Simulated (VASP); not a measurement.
Set up this calculation in VASP 6.6.1, as the native input.

* Task: single point
* Functional: PBE
* Potentials or basis: VASP PAW PBE potentials, release 64 (Li_sv, F)
* Cutoff: 750 eV
* k mesh: 10 × 10 × 10
* Occupations: gaussian, width 0.02 eV
* Spin: no spin polarisation
* Dipole correction: no
* Further INCAR settings: ALGO = Normal; EDIFF = 1e-06; NBANDS = 12

The structure of LiF lies in POSCAR:

```
LiF
1.0
    0.0000000000      1.9923199930      1.9923199930
    1.9923199930      0.0000000000      1.9923199930
    1.9923199930      1.9923199930      0.0000000000
Li F
1 1
Direct
    0.0000000000      0.0000000000      0.0000000000
    0.5000000000      0.5000000000      0.5000000000
```

One way to write it, as run:

INCAR

```
SYSTEM = LiF
PREC = Accurate
ENCUT = 750
EDIFF = 1E-6
ISMEAR = 0
SIGMA = 0.02
LREAL = .False.
LASPH = .True.
NELM = 120
ALGO = Normal
ISIF = 2
LWAVE = .False.
LCHARG = .False.
GGA = PE
NBANDS = 12
GGA_COMPAT = .False.
```

KPOINTS

```
regular mesh
0
Gamma
  10 10 10
  0 0 0
```

Potentials or basis: VASP PAW PBE potentials, release 64 (Li_sv, F).

Run with:

```sh
$ cat potpaw_PBE.64/Li_sv/POTCAR potpaw_PBE.64/F/POTCAR > POTCAR
$ mpirun -np 1 vasp_std > vasp.out
```

It gave:

```yaml
Pressure: 4.0 GPa
Band_gap_on_the_k_mesh: 9.37 eV
```

Caveat: the cell stands under pressure.

Run time: 13 s on 1 thread of AMD EPYC 7R13 Processor (Zen 3), with other jobs on the host, peak memory 0.12 GiB.
